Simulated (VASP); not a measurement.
# AgOsC4N4 (P-43m) in VASP: further runs, part 2 of 2

VASP 6.6.1. Earlier steps stand in the parts before.

### Step 3. Single point, PBE, collinear spin

This run uses another cell than the first one, of 23.10 Å³/atom.

Input file INCAR:

```
SYSTEM = AgOsC4N4
PREC = Accurate
ENCUT = 520
EDIFF = 1E-6
ISMEAR = 0
SIGMA = 0.1
LREAL = .FALSE.
LASPH = .TRUE.
NELM = 150
ALGO = Normal
ISIF = 2
LWAVE = .FALSE.
LCHARG = .FALSE.
ISPIN = 2
MAGMOM = 0 1 0 0 0 0 0 0 0 0
LORBIT = 11
LMAXMIX = 4
GGA = PE
NBANDS = 42
```

Input file KPOINTS:

```
Automatic mesh
0
G
  4 4 4
  0 0 0
```

Input file POSCAR:

```
AgOsC4N4
1.0
    6.1359166667      0.0000000000      0.0000000000
    0.0000000000      6.1359166667      0.0000000000
    0.0000000000      0.0000000000      6.1359166667
Ag Os C N
1 1 4 4
Direct
    0.5000000000      0.5000000000      0.5000000000
    0.0000000000      0.0000000000      0.0000000000
    0.1820645695      0.1820645695      0.1820645695
    0.1820645695      0.8179354305      0.8179354305
    0.8179354305      0.1820645695      0.8179354305
    0.8179354305      0.8179354305      0.1820645695
    0.2929656370      0.2929656370      0.2929656370
    0.2929656370      0.7070343630      0.7070343630
    0.7070343630      0.2929656370      0.7070343630
    0.7070343630      0.7070343630      0.2929656370
```

Potentials or basis: VASP PAW PBE potentials, release 64 (Ag, Os, C, N).

Command:

```sh
> cat potpaw_PBE.64/Ag/POTCAR potpaw_PBE.64/Os/POTCAR potpaw_PBE.64/C/POTCAR potpaw_PBE.64/N/POTCAR > POTCAR
> mpirun -np 1 vasp_std > vasp.out
```

OUTCAR:

```text
SYSTEM = AgOsC4N4
   PREC = Accurate
   ENCUT = 520
   EDIFF = 1E-6
   ISMEAR = 0
   LREAL = .FALSE.
   LASPH = .TRUE.
   NELM = 150
   ISIF = 2
   ISPIN = 2
   LORBIT = 11
   GGA = PE

 ion  position               nearest neighbor table
   1  0.500  0.500  0.500-   7 2.20   8 2.20   9 2.20  10 2.20
   2  0.000  0.000  0.000-   3 1.93   4 1.93   5 1.93   6 1.93
   3  0.182  0.182  0.182-   7 1.18   2 1.93
   4  0.182  0.818  0.818-   8 1.18   2 1.93
   5  0.818  0.182  0.818-   9 1.18   2 1.93
   6  0.818  0.818  0.182-  10 1.18   2 1.93
   7  0.293  0.293  0.293-   3 1.18   1 2.20
   8  0.293  0.707  0.707-   4 1.18   1 2.20
   9  0.707  0.293  0.707-   5 1.18   1 2.20
  10  0.707  0.707  0.293-   6 1.18   1 2.20

  LATTYP: Found a simple cubic cell.
 ALAT       =     6.1359166667

  Lattice vectors:

 A1 = (   6.1359166667,   0.0000000000,   0.0000000000)
 A2 = (   0.0000000000,   6.1359166667,   0.0000000000)
 A3 = (   0.0000000000,   0.0000000000,   6.1359166667)

Analysis of symmetry for initial positions (statically):
=====================================================================
 Subroutine PRICEL returns:
 Original cell was already a primitive cell.

 Routine SETGRP: Setting up the symmetry group for a
 simple cubic supercell.

 Subroutine GETGRP returns: Found 24 space group operations
 (whereof 24 operations were pure point group operations)
 out of a pool of 48 trial point group operations.

The static configuration has the point symmetry T_d .

Analysis of symmetry for dynamics (positions and initial velocities):
=====================================================================
 Subroutine PRICEL returns:
 Original cell was already a primitive cell.

 Routine SETGRP: Setting up the symmetry group for a
 simple cubic supercell.

[... 603 lines left out ...]
      2     -18.6631      1.00000
      3     -18.6631      1.00000
      4     -18.6631      1.00000
      5      -9.7073      1.00000
      6      -8.7067      1.00000
[... 409 lines left out ...]
     38       4.8626      0.00000
     39       4.9089      0.00000
 [bands above 39 left out]

------------------------ aborting loop because EDIFF is reached ----------------------------------------

  FORCE on cell =-STRESS in cart. coord.  units (eV):
  Direction    XX          YY          ZZ          XY          YZ          ZX
  --------------------------------------------------------------------------------------
  -------------------------------------------------------------------------------------
  Total        1.0600294      1.0600294      1.0600294     -0.0000000     -0.0000000     -0.0000000
  in kB        7.3517402      7.3517402      7.3517402     -0.0000000     -0.0000000     -0.0000000
  external PRESSURE =       7.3517402 kB  Pullay stress =       0.0000000 kB

 VOLUME and BASIS-vectors are now :
 -----------------------------------------------------------------------------
  energy-cutoff  :      520.00
  volume of cell :      231.01
      direct lattice vectors                 reciprocal lattice vectors
     6.135916667  0.000000000  0.000000000     0.162974834  0.000000000  0.000000000
     0.000000000  6.135916667  0.000000000     0.000000000  0.162974834  0.000000000
     0.000000000  0.000000000  6.135916667     0.000000000  0.000000000  0.162974834

 POSITION                                       TOTAL-FORCE (eV/Angst)
 -----------------------------------------------------------------------------------
      3.06796      3.06796      3.06796         0.000000      0.000000      0.000000
      0.00000      0.00000      0.00000         0.000000      0.000000      0.000000
      1.11713      1.11713      1.11713        -0.096626     -0.096626     -0.096626
      1.11713      5.01878      5.01878        -0.096626      0.096626      0.096626
      5.01878      1.11713      5.01878         0.096626     -0.096626      0.096626
      5.01878      5.01878      1.11713         0.096626      0.096626     -0.096626
      1.79761      1.79761      1.79761         0.184710      0.184710      0.184710
      1.79761      4.33830      4.33830         0.184710     -0.184710     -0.184710
      4.33830      1.79761      4.33830        -0.184710      0.184710     -0.184710
      4.33830      4.33830      1.79761        -0.184710     -0.184710      0.184710
 -----------------------------------------------------------------------------------
    total drift:                                0.000000      0.000000      0.000000

  FREE ENERGIE OF THE ION-ELECTRON SYSTEM (eV)
  ---------------------------------------------------
  free  energy   TOTEN  =       -77.0397859653 eV

  energy  without entropy=      -76.9877635022  energy(sigma->0) =      -77.01377473

 total charge

# of ion       s       p       d       tot
------------------------------------------
    1        0.254   0.299   9.200   9.754
    2        0.729   0.749   6.231   7.709
    3        0.942   1.679   0.000   2.621
    4        0.942   1.679   0.000   2.621
    5        0.942   1.679   0.000   2.621
    6        0.942   1.679   0.000   2.621
    7        1.310   2.509   0.000   3.819
    8        1.310   2.509   0.000   3.819
    9        1.310   2.509   0.000   3.819
   10        1.310   2.509   0.000   3.819
--------------------------------------------------
tot          9.990  17.802  15.431  43.223

 magnetization (x)

# of ion       s       p       d       tot
------------------------------------------
    1        0.001   0.000   0.002   0.003
    2        0.006   0.110   0.348   0.464
    3        0.004  -0.002   0.000   0.002
    4        0.004  -0.002   0.000   0.002
    5        0.004  -0.002   0.000   0.002
    6        0.004  -0.002   0.000   0.002
    7        0.003   0.050   0.000   0.053
    8        0.003   0.050   0.000   0.053
    9        0.003   0.050   0.000   0.053
   10        0.003   0.050   0.000   0.053
--------------------------------------------------
tot          0.035   0.303   0.350   0.688
```

OSZICAR:

```text
N       E                     dE             d eps       ncg     rms          rms(c)
DAV:   1     0.333743110349E+03    0.33374E+03   -0.24874E+04  1696   0.112E+03
DAV:   2    -0.501834926621E+02   -0.38393E+03   -0.36943E+03  2040   0.286E+02
DAV:   3    -0.879144265993E+02   -0.37731E+02   -0.37120E+02  2186   0.873E+01
DAV:   4    -0.886710223334E+02   -0.75660E+00   -0.75051E+00  2086   0.145E+01
DAV:   5    -0.886846275865E+02   -0.13605E-01   -0.13595E-01  2116   0.189E+00    0.365E+01
DAV:   6    -0.791371597149E+02    0.95475E+01   -0.32314E+01  2228   0.399E+01    0.163E+01
DAV:   7    -0.773442689572E+02    0.17929E+01   -0.85750E+00  2266   0.239E+01    0.124E+01
DAV:   8    -0.771070140084E+02    0.23725E+00   -0.19765E+00  1994   0.934E+00    0.510E+00
DAV:   9    -0.770429148552E+02    0.64099E-01   -0.25470E-01  2028   0.365E+00    0.187E+00
DAV:  10    -0.770408807235E+02    0.20341E-02   -0.32512E-02  1940   0.103E+00    0.651E-01
DAV:  11    -0.770396584241E+02    0.12223E-02   -0.43516E-03  2240   0.551E-01    0.274E-01
DAV:  12    -0.770398000859E+02   -0.14166E-03   -0.37619E-03  2012   0.330E-01    0.175E-01
DAV:  13    -0.770397940184E+02    0.60675E-05   -0.40531E-04  1946   0.134E-01    0.573E-02
DAV:  14    -0.770397803006E+02    0.13718E-04   -0.11067E-04  1986   0.749E-02    0.143E-02
DAV:  15    -0.770397854342E+02   -0.51336E-05   -0.13182E-05  1784   0.220E-02    0.818E-03
DAV:  16    -0.770397859653E+02   -0.53111E-06   -0.65732E-07  1322   0.585E-03
   1 F= -.77039786E+02 E0= -.77013775E+02  d E =-.520225E-01  mag=     0.9947
```

stdout:

```text
POSCAR found type information on POSCAR AgOsC N
 POSCAR found :  4 types and      10 ions
 scaLAPACK will be used
 LDA part: xc-table for (Slater+PW92), standard interpolation
 POSCAR, INCAR and KPOINTS ok, starting setup
 FFT: planning ... GRIDC
 FFT: planning ... GRID_SOFT
 FFT: planning ... GRID
 WAVECAR not read
 entering main loop
```

It took 2 min on 1 thread of Intel Xeon 6975P-C (Granite Rapids), shared host; peak memory 0.5 GiB.

What came out:

| Item | Value |
| --- | --- |
| Free energy | -77.0398 eV |
| Pressure | 0.7 GPa |
| Largest force | 0.320 eV/Å |
| Band gap on the k mesh | zero (filled and empty bands overlap) |
| Net moment | 0.99 μB per cell |
| Site moments | Ag +0.00; Os +0.46; C +0.00; N +0.05 μB |
| Valence electrons inside the program's atomic spheres | Ag 9.75; Os 7.71; C 2.62; N 3.82 |

Forces on the atoms (eV/Å):
```
Ag   0.000  0.000  0.000
Os   0.000  0.000  0.000
C   -0.097 -0.097 -0.097
C   -0.097  0.097  0.097
C    0.097 -0.097  0.097
C    0.097  0.097 -0.097
N    0.185  0.185  0.185
N    0.185 -0.185 -0.185
N   -0.185  0.185 -0.185
N   -0.185 -0.185  0.185
```

Levels at points of the mesh, in eV from the Fermi level:
Spin up:
```csv
k point,band 26,band 27,band 28,band 29,band 30,band 31
"(0.00, 0.00, 0.00)",-1.48,-1.48,-0.20,-0.20,-0.20,4.46
"(0.50, 0.00, 0.00)",-1.76,-1.25,0.02,0.15,0.15,4.18
"(0.50, 0.50, 0.00)",-1.74,-1.25,0.06,0.14,0.14,4.22
"(0.50, 0.50, 0.50)",-1.41,-1.41,-0.06,-0.06,-0.06,4.47
```
Spin down:
```
           k point  band 23  band 24  band 25  band 26  band 27  band 28  band 29  band 30  band 31  band 32
(0.00, 0.00, 0.00)    -1.62    -1.62    -1.62    -1.35    -1.35     0.11     0.11     0.11     4.49     4.67
(0.50, 0.00, 0.00)    -2.19    -1.74    -1.74    -1.59    -1.17     0.33     0.44     0.44     4.27     4.27
(0.50, 0.50, 0.00)    -2.13    -1.70    -1.70    -1.57    -1.17     0.38     0.44     0.44     4.30     4.30
(0.50, 0.50, 0.50)    -1.58    -1.58    -1.58    -1.28    -1.28     0.26     0.26     0.26     4.57     4.57
```

Caveat: spin-orbit coupling is left out, which moves the levels of the heavy elements.
